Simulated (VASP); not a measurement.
# Nb (Im-3m) in VASP: single point with LDA

Aim: the single point of Nb with LDA.

Program: VASP 6.6.1. These are calculated values, not measurements. Logs are shortened: lines on timing, memory, paths and dates and some standing lists are left out, and cuts for length are marked.

### Step 1. The cell of the first run

Symmetry: Im-3m, No. 229, cubic system. The conventional cell has a = 3.248 Å, b = 3.248 Å, c = 3.248 Å, α = 90.00°, β = 90.00°, γ = 90.00°. Within 3.7 Å of Nb (site symmetry m-3m) lie 14 Nb at 2.81 to 3.25 Å.

### Step 2. Single point, LDA

INCAR reads:

```
SYSTEM = Nb
PREC = Accurate
ENCUT = 500
EDIFF = 1E-6
ISMEAR = 0
SIGMA = 0.1
LREAL = .FALSE.
LASPH = .TRUE.
NELM = 120
ALGO = Normal
ISIF = 2
LWAVE = .FALSE.
LCHARG = .FALSE.
GGA = CA
NBANDS = 12
GGA_COMPAT = .FALSE.
```

KPOINTS reads:

```
regular mesh
0
G
  18 18 18
  0 0 0
```

POSCAR reads:

```
Nb
1.0
   -1.6237862596      1.6237862596      1.6237862596
    1.6237862596     -1.6237862596      1.6237862596
    1.6237862596      1.6237862596     -1.6237862596
Nb
1
Direct
    0.0000000000      0.0000000000      0.0000000000
```

Potentials or basis: VASP PAW LDA potentials, release 64 (Nb_sv).

Run with:

```bash
$ cat potpaw_LDA.64/Nb_sv/POTCAR > POTCAR
$ mpirun -np 1 vasp_std > vasp.out
```

OUTCAR:

```text
SYSTEM = Nb
   PREC = Accurate
   ENCUT = 500
   EDIFF = 1E-6
   ISMEAR = 0
   LREAL = .FALSE.
   LASPH = .TRUE.
   NELM = 120
   ISIF = 2
   GGA = CA

 ion  position               nearest neighbor table
   1  0.000  0.000  0.000-

  LATTYP: Found a body centered cubic cell.
 ALAT       =     3.2475725192

  Lattice vectors:

 A1 = (  -1.6237862596,   1.6237862596,   1.6237862596)
 A2 = (   1.6237862596,  -1.6237862596,   1.6237862596)
 A3 = (   1.6237862596,   1.6237862596,  -1.6237862596)

Analysis of symmetry for initial positions (statically):
=====================================================================
 Subroutine PRICEL returns:
 Original cell was already a primitive cell.

 Routine SETGRP: Setting up the symmetry group for a
 body centered cubic supercell.

 Subroutine GETGRP returns: Found 48 space group operations
 (whereof 48 operations were pure point group operations)
 out of a pool of 48 trial point group operations.

The static configuration has the point symmetry O_h .

Analysis of symmetry for dynamics (positions and initial velocities):
=====================================================================
 Subroutine PRICEL returns:
 Original cell was already a primitive cell.

 Routine SETGRP: Setting up the symmetry group for a
 body centered cubic supercell.

 Subroutine GETGRP returns: Found 48 space group operations
 (whereof 48 operations were pure point group operations)
 out of a pool of 48 trial point group operations.

The dynamic configuration has the point symmetry O_h .

 Subroutine INISYM returns: Found 48 space group operations
 (whereof 48 operations are pure point group operations),
 and found     1 'primitive' translations

----------------------------------------------------------------------------------------

                                     Primitive cell

  volume of cell :      17.1256

  direct lattice vectors                    reciprocal lattice vectors
    -1.623786260  1.623786260  1.623786260     0.000000000  0.307922300  0.307922300
     1.623786260 -1.623786260  1.623786260     0.307922300  0.000000000  0.307922300
     1.623786260  1.623786260 -1.623786260     0.307922300  0.307922300  0.000000000

  length of vectors
     2.812480302  2.812480302  2.812480302     0.435467893  0.435467893  0.435467893

  position of ions in fractional coordinates (direct lattice)
     0.000000000  0.000000000  0.000000000

  ion indices of the primitive-cell ions
   primitive index   ion index
                 1           1

----------------------------------------------------------------------------------------

 KPOINTS: regular mesh

Automatic generation of k-mesh.
 Grid dimensions read from file:
 generate k-points for:   18   18   18

 Generating k-lattice:

  Cartesian coordinates                     Fractional coordinates (reciprocal lattice)
     0.000000000  0.017106794  0.017106794     0.055555556  0.000000000  0.000000000
     0.017106794  0.000000000  0.017106794     0.000000000  0.055555556  0.000000000
     0.017106794  0.017106794  0.000000000     0.000000000  0.000000000  0.055555556

  Length of vectors
     0.024192661  0.024192661  0.024192661

  Shift w.r.t. Gamma in fractional coordinates (k-lattice)
     0.000000000  0.000000000  0.000000000

 Subroutine IBZKPT returns following result:
 ===========================================

 Found    195 irreducible k-points:

 Following reciprocal coordinates:
            Coordinates               Weight
  0.000000  0.000000  0.000000      1.000000
  0.055556  0.000000  0.000000     12.000000
  0.111111  0.000000  0.000000     12.000000
  0.166667  0.000000  0.000000     12.000000
  0.222222  0.000000  0.000000     12.000000
  0.277778  0.000000  0.000000     12.000000
[... 16 lines left out ...]
  0.333333  0.111111  0.000000     48.000000
  0.388889  0.111111 -0.000000     48.000000
 [... further k-points ...]
   k-points           NKPTS =    195   k-points in BZ     NKDIM =    195   number of bands    NBANDS=     12
   number of dos      NEDOS =    301   number of ions     NIONS =      1
   total plane-waves  NPLWV =  13824
   dimension x,y,z NGX =    24 NGY =   24 NGZ =   24
   dimension x,y,z NGXF=    48 NGYF=   48 NGZF=   48
   ions per type =               1
   NGX,Y,Z   is equivalent  to a cutoff of  14.19, 14.19, 14.19 a.u.
   NGXF,Y,Z  is equivalent  to a cutoff of  28.37, 28.37, 28.37 a.u.
 SYSTEM =  Nb
   PREC   = accura    normal or accurate (medium, high low for compatibility)
   ISTART =      0    job   : 0-new  1-cont  2-samecut
   ICHARG =      2    charge: 1-file 2-atom 10-const
   ISPIN  =      1    spin polarized calculation?
   LNONCOLLINEAR =      F non collinear calculations
   LSORBIT =      F    spin-orbit coupling
   LASPH  =      T    aspherical Exc in radial PAW
   ENCUT  =  500.0 eV  36.75 Ry    6.06 a.u.   5.13  5.13  5.13*2*pi/ulx,y,z
   NELM   =    120;   NELMIN=  2; NELMDL= -5     # of ELM steps
   EDIFF  = 0.1E-05   stopping-criterion for ELM
   LREAL  =      F    real-space projection
   EDIFFG = 0.1E-04   stopping-criterion for IOM
   NSW    =      0    number of steps for IOM
   IBRION =     -1    ionic relax: 0-MD 1-quasi-New 2-CG
   NFREE  =      0    steps in history (QN), initial steepest desc. (CG)
   ISIF   =      2    stress and relaxation
   ISYM   =      2    0-nonsym 1-usesym 2-fastsym
   POTIM  = 0.5000    time-step for ionic-motion
   TEBEG  =    0.0;   TEEND  =   0.0 temperature during run
   PSTRESS=    0.0 pullay stress
   NELECT =      13.0000    total number of electrons
   NUPDOWN=      -1.0000    fix difference up-down
   EMIN   =  10.00;   EMAX   =-10.00  energy-range for DOS
   EFERMI =   0.00;   METHOD = LEGACY
   ISMEAR =     0;   SIGMA  =   0.10  broadening in eV -4-tet -1-fermi 0-gaus
   EFERMI_NEDOS =   21; number of points for ismear=-14 and -15
   IALGO  =     38    algorithm
   IMIX   =      4    mixing-type and parameters
     AMIX     =   0.40;   BMIX     =  1.00
     AMIX_MAG =   1.60;   BMIX_MAG =  1.00
  volume/ion in A,a.u.               =      17.13       115.57
  Fermi-wavevector in a.u.,A,eV,Ry     =   1.493392  2.822101 30.343972  2.230219
  Thomas-Fermi vector in A             =   2.605798
   LORBIT       =      0    0 simple, 1 ext, 2 COOP (PROOUT), +10 PAW based schemes
   GGA     = CA    functional components
   LHFCALC =     F    Hartree Fock is set to
   AEXX    =    0.0000 exact exchange contribution
   IVDW    =     0    specifies the selected vdW correction
   LEPSILON=     F    determine dielectric tensor
   LRPA    =     F    only Hartree local field effects (RPA)
 non-spin polarized calculation
 Gauss-broadening in eV      SIGMA  =   0.10
  energy-cutoff  :      500.00
  volume of cell :       17.13
 maximum number of plane-waves:       466
 NGX is ok and might be reduce to    24

 number of electron      13.0000001 magnetization

 Free energy of the ion-electron system (eV)
  ---------------------------------------------------
  ext. energy  EPLUGINS =         0.00000000
  ---------------------------------------------------
  free energy    TOTEN  =       -11.25849775 eV

  energy without entropy =      -11.25085031  energy(sigma->0) =      -11.25467403

 E-fermi :  11.7096     XC(G=0): -12.9765

 val. band max:       11.7087849392   @ k =  -0.1111   0.1667   0.0556
 cond. band min:      11.7134585128   @ k =   0.1111   0.0000   0.0000
 fundamental gap:      0.0046735736
 Fermi energy:        11.7096141883

 k-point     1 :       0.0000    0.0000    0.0000
  band No.  band energies     occupation
      1     -42.2986      2.00000
      2     -17.6281      2.00000
      3     -17.6281      2.00000
      4     -17.6281      2.00000
      5       5.7058      2.00000
      6      12.0345      0.00000
      7      12.0345      0.00000
      8      12.0345      0.00000
      9      15.1085      0.00000
     10      15.1085      0.00000
     11      26.0870      0.00000
     12      26.0870      0.00000

 k-point     2 :       0.0556    0.0000    0.0000
  band No.  band energies     occupation
      1     -42.2896      2.00000
      2     -17.6810      2.00000
      3     -17.6440      2.00000
      4     -17.6286      2.00000
      5       5.8423      2.00000
      6      11.9490      0.00071
      7      12.0155      0.00002
      8      12.1656      0.00000
      9      14.9718      0.00000
     10      15.1079      0.00000
     11      26.2038      0.00000
     12      26.3222      0.00000

 k-point     3 :       0.1111    0.0000    0.0000
  band No.  band energies     occupation
      1     -42.2636      2.00000
      2     -17.8316      2.00000
      3     -17.6893      2.00000
      4     -17.6301      2.00000
      5       6.2317      2.00000
      6      11.7135      0.95664
      7      11.9347      0.00146
      8      12.5540      0.00000
      9      14.6829      0.00000
     10      15.1134      0.00000
     11      26.4968      0.00000
     12      27.0045      0.00000
[... 286 lines left out ...]
 k-point    23 :       0.3333    0.1111    0.0000
  band No.  band energies     occupation
      1     -42.0168      2.00000
      2     -19.0272      2.00000
      3     -18.1267      2.00000
      4     -17.7125      2.00000
      5       8.3068      2.00000
      6      10.1570      2.00000
      7      12.3822      0.00000
      8      14.8920      0.00000
      9      15.9703      0.00000
     10      18.0037      0.00000
     11      24.6893      0.00000
     12      25.7017      0.00000

 k-point    24 :       0.3889    0.1111   -0.0000
  band No.  band energies     occupation
      1     -41.9910      2.00000
      2     -19.1378      2.00000
      3     -18.1790      2.00000
      4     -17.7152      2.00000
      5       8.1862      2.00000
      6      10.0285      2.00000
      7      13.0124      0.00000
      8      15.0175      0.00000
      9      16.1951      0.00000
     10      18.9037      0.00000
     11      24.1619      0.00000
     12      24.7475      0.00000

 [... further k-points ...]

------------------------ aborting loop because EDIFF is reached ----------------------------------------

  FORCE on cell =-STRESS in cart. coord.  units (eV):
  Direction    XX          YY          ZZ          XY          YZ          ZX
  --------------------------------------------------------------------------------------
  -------------------------------------------------------------------------------------
  Total       -0.0222251     -0.0222251     -0.0222251      0.0000000      0.0000000      0.0000000
  in kB       -2.0792587     -2.0792587     -2.0792587      0.0000000      0.0000000      0.0000000
  external PRESSURE =      -2.0792587 kB  Pullay stress =       0.0000000 kB

 VOLUME and BASIS-vectors are now :
 -----------------------------------------------------------------------------
  energy-cutoff  :      500.00
  volume of cell :       17.13
      direct lattice vectors                 reciprocal lattice vectors
    -1.623786260  1.623786260  1.623786260     0.000000000  0.307922300  0.307922300
     1.623786260 -1.623786260  1.623786260     0.307922300  0.000000000  0.307922300
     1.623786260  1.623786260 -1.623786260     0.307922300  0.307922300  0.000000000

 POSITION                                       TOTAL-FORCE (eV/Angst)
 -----------------------------------------------------------------------------------
      0.00000      0.00000      0.00000        -0.000000      0.000000      0.000000
 -----------------------------------------------------------------------------------
    total drift:                                0.000000      0.000000     -0.000000

  FREE ENERGIE OF THE ION-ELECTRON SYSTEM (eV)
  ---------------------------------------------------
  free  energy   TOTEN  =       -11.2584977507 eV

  energy  without entropy=      -11.2508503109  energy(sigma->0) =      -11.25467403
```

Run time: 18 s. Hardware: 1 thread of Intel Xeon 8481C, shared host; peak memory 0.16 GiB.

Results:

```yaml
Free_energy: -11.2585 eV
Pressure: -0.2 GPa
Band_gap_on_the_k_mesh: zero (an odd number of electrons rules out a gap without spin polarisation)
```

Levels at points of the mesh, in eV from the Fermi level:
| k point | band 2 | band 3 | band 4 | band 5 | band 6 | band 7 | band 8 | band 9 | band 10 | band 11 |
| --- | --- | --- | --- | --- | --- | --- | --- | --- | --- | --- |
| (0.00, 0.00, 0.00) | -29.34 | -29.34 | -29.34 | -6.00 | 0.32 | 0.32 | 0.32 | 3.40 | 3.40 | 14.38 |
| (0.50, 0.00, 0.00) | -30.95 | -29.84 | -29.36 | -3.94 | -1.83 | 2.61 | 3.47 | 4.19 | 6.82 | 11.81 |
| (0.50, 0.50, 0.50) | -30.43 | -30.43 | -30.43 | -4.04 | -4.04 | 5.97 | 5.97 | 5.97 | 9.52 | 9.52 |
